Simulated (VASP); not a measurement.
# Si (P6_3/mmc) in VASP: a series of runs, part 2 of 2

VASP 6.6.1.

### Step 4. Single point, PBE

INCAR

```
SYSTEM = Si
PREC     = Accurate       ! precision mode
ENCUT    = 520            ! plane-wave cutoff, eV
EDIFF    = 1E-6           ! SCF threshold, eV
ISMEAR   = 0              ! smearing method
SIGMA    = 0.02           ! smearing width, eV
LREAL    = .False.        ! projectors in reciprocal space
LASPH    = .True.         ! aspherical terms in the spheres
NELM     = 60             ! most SCF steps
ALGO     = Normal         ! electronic algorithm
ISIF     = 2              ! what is computed and relaxed
LWAVE    = .False.        ! write WAVECAR
LCHARG   = .True.         ! write CHGCAR
GGA      = PE             ! functional
LELF     = .True.         ! ELF
LVHAR    = .True.       
NBANDS   = 16             ! bands
```

KPOINTS

```
regular mesh
0
Gamma
  12 12 6
  0 0 0
```

POSCAR

```
Si
1.0
    3.8512806290      0.0000000000      0.0000000000
   -1.9256403145      3.3353068618      0.0000000000
    0.0000000000      0.0000000000      6.3650227422
Si
4
Direct
    0.3333333333      0.6666666667      0.0629309405
    0.6666666667      0.3333333333      0.5629309405
    0.3333333333      0.6666666667      0.4370690595
    0.6666666667      0.3333333333      0.9370690595
```

Started as:

```
cat potpaw_PBE.64/Si/POTCAR > POTCAR
mpirun -np 1 vasp_std > vasp.out
```

Run time: 36 s. Hardware: 1 thread of Intel Xeon 6975P-C (Granite Rapids), shared host; peak memory 0.23 GiB.

Results (log left out):

| Item | Value |
| --- | --- |
| Free energy | -21.6552 eV |
| Pressure | -0.1 GPa |
| Band gap on the k mesh | 0.45 eV (least direct gap 0.99 eV) |

Levels at points of the mesh, in eV from the valence-band top:
```tsv
k point	band 5	band 6	band 7	band 8	band 9	band 10	band 11	band 12
(0.00, 0.00, 0.00)	-1.49	-0.33	0.00	0.00	0.99	2.02	2.02	2.32
(0.50, 0.00, 0.00)	-4.58	-3.00	-2.92	-1.42	0.45	2.33	3.02	3.13
(0.00, 0.00, 0.50)	-0.91	-0.91	-0.91	-0.91	1.77	1.77	2.99	2.99
(0.50, 0.00, 0.50)	-2.41	-2.41	-2.38	-2.38	0.92	0.92	1.70	1.70
```

A k mesh can miss the band edges.

### Step 5. Single point, PBE

INCAR

```
ALGO = Normal
EDIFF = 1E-6
ENCUT = 520
GGA = PE
ISIF = 2
ISMEAR = 0
LASPH = T
LCHARG = F
LREAL = F
LWAVE = F
NBANDS = 16
NELM = 100
PREC = Accurate
SIGMA = 0.01
```

KPOINTS

```
k-points
0
Gamma
  12 12 6
```

POSCAR

```
Si
1.0
    3.8512434499      0.0000000000      0.0000000000
   -1.9256217250      3.3352746638      0.0000000000
    0.0000000000      0.0000000000      6.3658255606
Si
4
Direct
    0.3333333333      0.6666666667      0.0629474406
    0.6666666667      0.3333333333      0.5629474406
    0.3333333333      0.6666666667      0.4370525594
    0.6666666667      0.3333333333      0.9370525594
```

Started as:

```
cat potpaw_PBE.64/Si/POTCAR > POTCAR
mpirun -np 1 vasp_std > vasp.out
```

It took 34 s on 1 thread of Intel Xeon 6975P-C (Granite Rapids), shared host; peak memory 0.22 GiB.

The run converged. Its results:

* Free energy: -21.6552 eV
* Pressure: -0.1 GPa
* Band gap on the k mesh: 0.45 eV (least direct gap 0.99 eV)

Levels at points of the mesh, in eV from the valence-band top:
| k point | band 4 | band 5 | band 6 | band 7 | band 8 | band 9 | band 10 | band 11 | band 12 | band 13 |
| --- | --- | --- | --- | --- | --- | --- | --- | --- | --- | --- |
| (0.00, 0.00, 0.00) | -1.49 | -1.49 | -0.34 | 0.00 | 0.00 | 0.99 | 2.02 | 2.02 | 2.32 | 3.35 |
| (0.50, 0.00, 0.00) | -5.93 | -4.58 | -3.00 | -2.92 | -1.42 | 0.45 | 2.33 | 3.02 | 3.13 | 4.37 |
| (0.00, 0.00, 0.50) | -4.19 | -0.91 | -0.91 | -0.91 | -0.91 | 1.77 | 1.77 | 2.99 | 2.99 | 2.99 |
| (0.50, 0.00, 0.50) | -7.18 | -2.41 | -2.41 | -2.38 | -2.38 | 0.92 | 0.92 | 1.70 | 1.70 | 5.61 |

A k mesh can miss the band edges.

### Step 6. Relaxation of cell and atoms, PBE

INCAR

```
PREC = Accurate ; ENCUT = 600
EDIFF = 1E-6 ; ISMEAR = 0
SIGMA = 0.01 ; LREAL = F
LASPH = T ; NELM = 80
ALGO = Normal ; ISIF = 3
LWAVE = F ; LCHARG = F
GGA = PE ; IBRION = 2
NSW = 80 ; EDIFFG = -0.001
```

KPOINTS

```
Automatic mesh
0
Gamma
  12 12 6
```

POSCAR

```
Si
1.0
    3.8512806395      0.0000000000      0.0000000000
   -1.9256403198      3.3353068709      0.0000000000
    0.0000000000      0.0000000000      6.3650227019
Si
4
Direct
    0.3333333333      0.6666666667      0.0629309399
    0.6666666667      0.3333333333      0.5629309399
    0.3333333333      0.6666666667      0.4370690601
    0.6666666667      0.3333333333      0.9370690601
```

Potentials or basis: VASP PAW PBE potentials, release 64 (Si).

Started as:

```
cat potpaw_PBE.64/Si/POTCAR > POTCAR
mpirun -np 1 vasp_std > vasp.out
```

It took 47 s on 1 thread of Intel Xeon 6975P-C (Granite Rapids), shared host; peak memory 0.25 GiB.

It converged, with:

| Item | Value |
| --- | --- |
| Free energy | -21.6555 eV |
| Relaxed volume | 20.43 Å³/atom |
| Relaxed cell | a = 3.851 Å, b = 3.851 Å, c = 6.364 Å, α = 90.00°, β = 90.00°, γ = 120.00° |
| Space group after relaxing (to 0.1 Å) | P6_3/mmc (No. 194) |
| Energy gained by relaxing | 0.0 meV/atom |
| Ionic steps | 4 |
| Pressure after relaxing | 0.0 GPa |
| Band gap on the k mesh | 0.45 eV (least direct gap 1.00 eV) |

Final structure:
```
CELL_PARAMETERS angstrom
3.85052 0.00000 0.00000
-1.92526 3.33465 0.00000
0.00000 0.00000 6.36379
ATOMIC_POSITIONS crystal
Si 0.33333 0.66667 0.06293
Si 0.66667 0.33333 0.56293
Si 0.33333 0.66667 0.43707
Si 0.66667 0.33333 0.93707
```

Levels at points of the mesh, in eV from the valence-band top:
| k point | band 5 | band 6 | band 7 | band 8 | band 9 | band 10 | band 11 | band 12 |
| --- | --- | --- | --- | --- | --- | --- | --- | --- |
| (0.00, 0.00, 0.00) | -1.49 | -0.34 | 0.00 | 0.00 | 1.00 | 2.02 | 2.02 | 2.32 |
| (0.50, 0.00, 0.00) | -4.58 | -3.00 | -2.92 | -1.42 | 0.45 | 2.33 | 3.02 | 3.13 |
| (0.00, 0.00, 0.50) | -0.91 | -0.91 | -0.91 | -0.91 | 1.77 | 1.77 | 2.99 | 2.99 |
| (0.50, 0.00, 0.50) | -2.41 | -2.41 | -2.38 | -2.38 | 0.92 | 0.92 | 1.70 | 1.70 |

### Step 7. Relaxation of cell and atoms, PBE

INCAR is that of step 6.

KPOINTS is that of step 6.

POSCAR

```
Si
1.0
    3.8512806290      0.0000000000      0.0000000000
   -1.9256403145      3.3353068618      0.0000000000
    0.0000000000      0.0000000000      6.3650227422
Si
4
Direct
    0.3333333333      0.6666666667      0.0629309405
    0.6666666667      0.3333333333      0.5629309405
    0.3333333333      0.6666666667      0.4370690595
    0.6666666667      0.3333333333      0.9370690595
```

Started as:

```
cat potpaw_PBE.64/Si/POTCAR > POTCAR
mpirun -np 1 vasp_std > vasp.out
```

It took 49 s on 1 thread of Intel Xeon 6975P-C (Granite Rapids), shared host; peak memory 0.26 GiB.

It converged, with:

- Free energy: -21.6555 eV
- Relaxed volume: 20.43 Å³/atom
- Relaxed cell: a = 3.851 Å, b = 3.851 Å, c = 6.364 Å, α = 90.00°, β = 90.00°, γ = 120.00°
- Space group after relaxing (to 0.1 Å): P6_3/mmc (No. 194)
- Energy gained by relaxing: 0.0 meV/atom
- Ionic steps: 4
- Pressure after relaxing: 0.0 GPa
- Band gap on the k mesh: 0.45 eV (least direct gap 1.00 eV)

Final structure:
```yaml
crystal:
  lattice:
    - [3.85052, 0.00000, 0.00000]
    - [-1.92526, 3.33465, 0.00000]
    - [0.00000, 0.00000, 6.36379]
  atoms:
    - { symbol: Si, position: [0.33333, 0.66667, 0.06293] }
    - { symbol: Si, position: [0.66667, 0.33333, 0.56293] }
    - { symbol: Si, position: [0.33333, 0.66667, 0.43707] }
    - { symbol: Si, position: [0.66667, 0.33333, 0.93707] }
```

Levels at points of the mesh, in eV from the valence-band top:
| k point | band 4 | band 5 | band 6 | band 7 | band 8 | band 9 | band 10 | band 11 | band 12 |
| --- | --- | --- | --- | --- | --- | --- | --- | --- | --- |
| (0.00, 0.00, 0.00) | -1.49 | -1.49 | -0.34 | 0.00 | 0.00 | 1.00 | 2.02 | 2.02 | 2.32 |
| (0.50, 0.00, 0.00) | -5.93 | -4.58 | -3.00 | -2.92 | -1.42 | 0.45 | 2.33 | 3.02 | 3.13 |
| (0.00, 0.00, 0.50) | -4.19 | -0.91 | -0.91 | -0.91 | -0.91 | 1.77 | 1.77 | 2.99 | 2.99 |
| (0.50, 0.00, 0.50) | -7.19 | -2.41 | -2.41 | -2.38 | -2.38 | 0.92 | 0.92 | 1.70 | 1.70 |

A k mesh can miss the band edges.

### Step 8. The runs side by side

| task | cell | cutoff (eV) | smearing | gap on the mesh (eV) | pressure (GPa) |
| --- | --- | --- | --- | --- | --- |
| single point | a = 3.851, b = 3.851, c = 6.365 Å, angles 90.0, 90.0, 120.0°, 4 atoms | 520 | gaussian 0.02 eV | 0.45 | -0.1 |
| single point | a = 3.851, b = 3.851, c = 6.366 Å, angles 90.0, 90.0, 120.0°, 4 atoms | 520 | gaussian 0.01 eV | 0.45 | -0.1 |
| relaxation of cell and atoms | relaxed from a = 3.851, b = 3.851, c = 6.365 Å, angles 90.0, 90.0, 120.0°, 4 atoms | 600 | gaussian 0.01 eV | 0.45 | 0.0 |

Alike in all rows: level PBE; potentials or basis VASP PAW PBE potentials, release 64 (Si); no spin polarisation; k mesh 12 × 12 × 6.

Total energies depend on the potentials used, so only differences within one code and one set of settings carry meaning.
